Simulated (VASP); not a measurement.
# Rb8CCl8O2 in VASP: a series of runs, part 2 of 2

VASP 6.6.1. The steps go on from the part before.

### Step 3. Single point, PBEsol

INCAR

```
PREC     = Accurate       # precision mode
ENCUT    = 520            # plane-wave cutoff, eV
EDIFF    = 1E-6           # SCF threshold, eV
ISMEAR   = 0              # smearing method
SIGMA    = 0.05           # smearing width, eV
LREAL    = Auto         
LASPH    = T              # aspherical terms in the spheres
NELM     = 80             # most SCF steps
ALGO     = Normal         # electronic algorithm
ISIF     = 2              # what is computed and relaxed
LWAVE    = F              # write WAVECAR
LCHARG   = F              # write CHGCAR
GGA      = PS             # functional
NBANDS   = 87             # bands
```

KPOINTS

```
regular mesh
0
Gamma
  2 2 1
```

POSCAR

```
Rb8CCl8O2
1.0
    7.8719410000      0.0000000000      0.0000000000
    0.0000000000      7.8719410000      0.0000000000
    0.0000000000      0.0000000000     18.9039560000
Rb Cl C O
8 8 1 2
Direct
    0.0000000000      0.0000000000      0.0528989805
   -0.2051433058      0.1254042681      0.2784394441
    0.0000000000      0.4999999365      0.0528989805
   -0.2001106207      0.6195197601      0.3898035417
    0.4999999365      0.0000000000      0.0528989805
    0.2967579406      0.2262703697      0.3895545461
    0.4999999365      0.4999999365      0.0528989805
    0.2993130919      0.7262056461      0.2832964169
    0.2492837535      0.2502161792     -0.0008011551
    0.0502567283      0.4224758544      0.2901470994
    0.2499260348      0.7531175602      0.1124125024
    0.0457325582      0.9272606337      0.3794602569
    0.7510146481      0.2470884881      0.1092887118
    0.5446303523      0.4238003054      0.2934730170
    0.7503442925      0.7522623709      0.1062616735
    0.5509730065      0.9275733901      0.3818329878
   -0.1959430336      1.0261058867      0.4999526554
   -0.1952468902      1.1705491695      0.4853689355
   -0.1960468200      0.8875432374      0.5222441271
```

Potentials or basis: VASP PAW PBE potentials, release 64 (Rb_sv, Cl, C, O).

Command:

```console
$ cat potpaw_PBE.64/Rb_sv/POTCAR potpaw_PBE.64/Cl/POTCAR potpaw_PBE.64/C/POTCAR potpaw_PBE.64/O/POTCAR > POTCAR
$ mpirun -np 1 vasp_std > vasp.out
```

OUTCAR:

```text
PREC = Accurate
   ENCUT = 520
   EDIFF = 1E-6
   ISMEAR = 0
   LREAL = Auto
   LASPH = T
   NELM = 80
   ISIF = 2
   GGA = PS

 ion  position               nearest neighbor table
   1  0.000  0.000  0.053-  15 2.95   9 2.96  13 2.96  11 2.99   3 3.94   5 3.94   3 3.94   5 3.94
                             2 4.66   8 5.40   7 5.57   7 5.57   7 5.57   7 5.57
   2  0.795  0.125  0.278-  14 3.08  10 3.09  16 3.15  12 3.16  13 3.36   4 4.42   4 4.50   6 4.52
                             6 4.54   1 4.66   5 4.95   8 5.01   8 5.06   3 5.43   7 5.68
   3  0.000  0.500  0.053-   9 2.96  15 2.97  13 2.99  11 3.02   1 3.94   7 3.94   1 3.94   7 3.94
                             8 5.26   2 5.43   5 5.57   5 5.57   5 5.57   5 5.57
   4  0.800  0.620  0.390-  12 3.11  14 3.12  16 3.12  10 3.14  19 3.27  17 3.82   2 4.42   8 4.50
                             8 4.50   2 4.50   6 4.99   6 5.03
   5  0.500  0.000  0.053-  15 2.95   9 2.97  13 2.97  11 2.99   1 3.94   7 3.94   1 3.94   7 3.94
                             2 4.95   8 5.11   3 5.57   3 5.57   3 5.57   3 5.57
   6  0.297  0.226  0.390-  12 3.08  14 3.09  16 3.09  10 3.11   8 4.42   8 4.42   2 4.52   2 4.54
                             4 4.99   4 5.03
   7  0.500  0.500  0.053-   9 2.97  15 2.97  13 3.00  11 3.02   3 3.94   5 3.94   3 3.94   5 3.94
                             8 4.96   1 5.57   1 5.57   1 5.57   1 5.57   2 5.68
   8  0.299  0.726  0.283-  14 3.07  10 3.09  12 3.13  16 3.15  11 3.26   6 4.42   6 4.42   4 4.50
                             4 4.50   7 4.96   2 5.01   2 5.06   5 5.11   3 5.26   1 5.40
   9  0.249  0.250  0.999-   3 2.96   1 2.96   7 2.97   5 2.97
  10  0.050  0.422  0.290-   2 3.09   8 3.09   6 3.11   4 3.14
  11  0.250  0.753  0.112-   1 2.99   5 2.99   3 3.02   7 3.02   8 3.26
  12  0.046  0.927  0.379-   6 3.08   4 3.11   8 3.13   2 3.16
  13  0.751  0.247  0.109-   1 2.96   5 2.97   3 2.99   7 3.00   2 3.36
  14  0.545  0.424  0.293-   8 3.07   2 3.08   6 3.09   4 3.12
  15  0.750  0.752  0.106-   1 2.95   5 2.95   3 2.97   7 2.97
  16  0.551  0.928  0.382-   6 3.09   4 3.12   8 3.15   2 3.15
  17  0.804  0.026  0.500-  19 1.17  18 1.17   4 3.82
  18  0.805  0.171  0.485-  17 1.17
  19  0.804  0.888  0.522-  17 1.17   4 3.27

  LATTYP: Found a simple tetragonal cell.
 ALAT       =     7.8719410000
 C/A-ratio  =     2.4014351734

  Lattice vectors:

 A1 = (   7.8719410000,   0.0000000000,   0.0000000000)
 A2 = (   0.0000000000,   7.8719410000,   0.0000000000)
[... 174 lines left out ...]
  energy-cutoff  :      520.00
  volume of cell :     1171.43
 maximum number of plane-waves:     31583
 NGX is ok and might be reduce to    60

 number of electron     144.0000001 magnetization

 Free energy of the ion-electron system (eV)
  ---------------------------------------------------
  ext. energy  EPLUGINS =         0.00000000
  ---------------------------------------------------
  free energy    TOTEN  =       -75.18493247 eV

  energy without entropy =      -75.18493247  energy(sigma->0) =      -75.18493247

 E-fermi :  -2.1306     XC(G=0):  -4.3273

 val. band max:       -2.4319107647   @ k =   0.0000   0.0000   0.0000
 cond. band min:       0.1625231612   @ k =   0.0000   0.0000   0.0000
 fundamental gap:      2.5944339260
 Fermi energy:        -2.1306322952

 k-point     1 :       0.0000    0.0000    0.0000
  band No.  band energies     occupation
      1     -28.5179      2.00000
      2     -28.4750      2.00000
      3     -28.4663      2.00000
      4     -28.4231      2.00000
      5     -27.0627      2.00000
      6     -27.0068      2.00000
[... 337 lines left out ...]
     83       3.0204      0.00000
     84       3.1286      0.00000
 [bands above 84 left out]

------------------------ aborting loop because EDIFF is reached ----------------------------------------

  FORCE on cell =-STRESS in cart. coord.  units (eV):
  Direction    XX          YY          ZZ          XY          YZ          ZX
  --------------------------------------------------------------------------------------
  -------------------------------------------------------------------------------------
  Total       13.3499026     12.6870329      0.5602432      0.0210609     -0.7402046     -0.2956687
  in kB       18.2588037     17.3521898      0.7662505      0.0288052     -1.0123857     -0.4043892
  external PRESSURE =      12.1257480 kB  Pullay stress =       0.0000000 kB

 VOLUME and BASIS-vectors are now :
 -----------------------------------------------------------------------------
  energy-cutoff  :      520.00
  volume of cell :     1171.43
      direct lattice vectors                 reciprocal lattice vectors
     7.871941000  0.000000000  0.000000000     0.127033472  0.000000000  0.000000000
     0.000000000  7.871941000  0.000000000     0.000000000  0.127033472  0.000000000
     0.000000000  0.000000000 18.903956000     0.000000000  0.000000000  0.052898981

 POSITION                                       TOTAL-FORCE (eV/Angst)
 -----------------------------------------------------------------------------------
      0.00000      0.00000      1.00000         0.011051     -0.053975     -0.011159
      6.25707      0.98717      5.26361        -0.008312     -0.014234      0.005692
      0.00000      3.93597      1.00000        -0.048778      0.077277      0.275827
      6.29668      4.87682      7.36883        -0.008216     -0.016396      0.001828
      3.93597      0.00000      1.00000         0.007739     -0.019230      0.010908
      2.33606      1.78119      7.36412        -0.007011     -0.000051      0.023275
[... 11 lines left out ...]
      6.33497      1.34255      9.17539        -0.012699      0.649974     -0.218577
      6.32867      6.98669      9.87248        -0.015904     -0.718063      0.191319
 -----------------------------------------------------------------------------------
    total drift:                               -0.004307      0.000951     -0.003691

  FREE ENERGIE OF THE ION-ELECTRON SYSTEM (eV)
  ---------------------------------------------------
  free  energy   TOTEN  =       -75.1849324735 eV

  energy  without entropy=      -75.1849324735  energy(sigma->0) =      -75.18493247
```

OSZICAR:

```text
N       E                     dE             d eps       ncg     rms          rms(c)
DAV:   1     0.131624124671E+04    0.13162E+04   -0.55878E+04   720   0.130E+03
DAV:   2     0.130796034023E+03   -0.11854E+04   -0.11506E+04   962   0.288E+02
DAV:   3    -0.753154650348E+02   -0.20611E+03   -0.20554E+03   904   0.116E+02
[... 15 lines left out ...]
DAV:  19    -0.751848615663E+02   -0.29090E-03   -0.29006E-05   729   0.106E-02    0.309E-03
DAV:  20    -0.751849076910E+02   -0.46125E-04   -0.42185E-06   736   0.487E-03    0.160E-03
DAV:  21    -0.751849306017E+02   -0.22911E-04   -0.39680E-06   602   0.442E-03    0.145E-03
DAV:  22    -0.751849316539E+02   -0.10522E-05   -0.19104E-07   512   0.130E-03    0.106E-03
DAV:  23    -0.751849324735E+02   -0.81960E-06   -0.14291E-07   458   0.103E-03
   1 F= -.75184932E+02 E0= -.75184932E+02  d E =-.123487E-17
```

Run time: 9.9 min. Hardware: 1 thread of Intel Xeon Platinum 8488C (Sapphire Rapids), shared host; peak memory 1.1 GiB.

What came out:

```
Free energy            : -75.1849 eV
Largest force          : 0.743 eV/Å
Band gap on the k mesh : 2.59 eV
```

Forces in eV/Å, atoms in the order of the input:
```
Rb   0.011 -0.054 -0.011
Rb  -0.008 -0.014  0.006
Rb  -0.049  0.077  0.276
Rb  -0.008 -0.016  0.002
Rb   0.008 -0.019  0.011
Rb  -0.007  0.000  0.023
Rb   0.067  0.046  0.259
Rb  -0.001  0.000  0.011
Cl   0.029 -0.008 -0.641
Cl   0.009 -0.015 -0.039
Cl   0.016  0.005  0.048
Cl  -0.006 -0.005  0.000
Cl  -0.017  0.002  0.041
Cl  -0.008 -0.003 -0.008
Cl  -0.025  0.007  0.023
Cl  -0.001 -0.004  0.009
C    0.018  0.070  0.017
O   -0.013  0.650 -0.219
O   -0.016 -0.718  0.191
```

Caveat: there is no dipole correction, which matters where the two faces differ; the PAW data sets were made with another functional, which shifts forces and pressure a little.

### Step 4. Single point, PBEsol

INCAR

```
SYSTEM = Rb8CCl8O2
PREC     = Accurate       ! precision mode
ENCUT    = 520            ! plane-wave cutoff, eV
EDIFF    = 1E-6           ! SCF threshold, eV
ISMEAR   = 0              ! smearing method
SIGMA    = 0.05           ! smearing width, eV
LREAL    = Auto         
LASPH    = .True.         ! aspherical terms in the spheres
NELM     = 80             ! most SCF steps
ALGO     = Normal         ! electronic algorithm
ISIF     = 2              ! what is computed and relaxed
LWAVE    = .False.        ! write WAVECAR
LCHARG   = .False.        ! write CHGCAR
GGA      = PS             ! functional
NBANDS   = 87             ! bands
```

KPOINTS

```
regular mesh
0
Gamma
  2 2 1
  0 0 0
```

POSCAR

```
Rb8CCl8O2
1.0
    7.8719410000      0.0000000000      0.0000000000
    0.0000000000      7.8719410000      0.0000000000
    0.0000000000      0.0000000000     18.9039560000
Rb Cl C O
8 8 1 2
Direct
    0.0000000000      0.0000000000      0.0528989805
   -0.2007758950      0.1260233023      0.2776763234
    0.0000000000      0.4999999365      0.0528989805
   -0.1980199039      0.6188689676      0.3909498626
    0.4999999365      0.0000000000      0.0528989805
    0.2998651794      0.2241590733      0.3875509973
    0.4999999365      0.4999999365      0.0528989805
    0.3023348371      0.7255002292      0.2817148961
    0.2493193229      0.2491757751      0.0955633837
    0.0508119916      0.4253388078      0.2930633673
    0.2498536257      0.7518050504      0.1077311543
    0.0487475706      0.9254126778      0.3802159717
    0.7510780378      0.2476321913      0.1037854722
    0.5500653524      0.4253065413      0.2950021149
    0.7502716293      0.7526164132      0.1065104045
    0.5549034222      0.9267255687      0.3819167268
   -0.1930340941      1.0214435042      0.5004925424
   -0.1923275340      1.1661689283      0.4864383942
   -0.1938205584      0.8822453065      0.5222831137
```

Command:

```console
$ cat potpaw_PBE.64/Rb_sv/POTCAR potpaw_PBE.64/Cl/POTCAR potpaw_PBE.64/C/POTCAR potpaw_PBE.64/O/POTCAR > POTCAR
$ mpirun -np 1 vasp_std > vasp.out
```

It took 9.2 min on 1 thread of Intel Xeon Platinum 8488C (Sapphire Rapids), shared host; peak memory 1.1 GiB.

Results (log left out):

* Free energy: -74.4492 eV
* Largest force: 0.683 eV/Å
* Band gap on the k mesh: 1.82 eV

Forces in eV/Å, atoms in the order of the input:
```
Rb  -0.047 -0.160 -0.180
Rb   0.003  0.002 -0.002
Rb  -0.107  0.152  0.114
Rb  -0.002 -0.005  0.016
Rb   0.064 -0.115 -0.137
Rb  -0.006  0.010  0.008
Rb   0.125  0.111  0.114
Rb  -0.009  0.001  0.000
Cl   0.034 -0.001  0.038
Cl  -0.001  0.002 -0.007
Cl   0.021 -0.008  0.006
Cl  -0.012  0.002  0.005
Cl  -0.026  0.006  0.009
Cl  -0.004  0.001 -0.011
Cl  -0.021 -0.005  0.012
Cl  -0.004  0.001  0.008
C   -0.004  0.019 -0.054
O    0.001  0.632 -0.161
O   -0.007 -0.646  0.222
```

Levels at points of the mesh, in eV from the valence-band top:
```
           k point  band 69  band 70  band 71  band 72  band 73  band 74  band 75  band 76
(0.00, 0.00, 0.00)    -0.41    -0.35    -0.24     0.00     1.82     3.65     3.68     3.75
(0.50, 0.00, 0.00)    -0.45    -0.44    -0.31    -0.31     2.41     2.43     4.17     4.20
(0.00, 0.50, 0.00)    -0.48    -0.41    -0.16    -0.01     2.39     2.45     4.16     4.17
(0.50, 0.50, 0.00)    -0.47    -0.45    -0.38    -0.36     2.85     2.86     2.90     2.97
```

Caveat: there is no dipole correction, which matters where the two faces differ; the PAW data sets were made with another functional, which shifts forces and pressure a little.

### Step 5. Overview

| cell | gap on the mesh (eV) | largest force (eV/Å) |
| --- | --- | --- |
| as given, atomic positions A | 3.10 | 0.71 |
| as given, atomic positions B | 2.59 | 0.74 |
| as given, atomic positions C | 1.82 | 0.68 |

Alike in all rows: task single point; level PBEsol; potentials or basis VASP PAW PBE potentials, release 64 (Rb_sv, Cl, C, O); no spin polarisation; k mesh 2 × 2 × 1; cutoff (eV) 520; smearing gaussian 0.05 eV.

Caveats: there is no dipole correction, which matters where the two faces differ; the PAW data sets were made with another functional, which shifts forces and pressure a little.

Absolute energies hang on the potentials; compare differences alone.
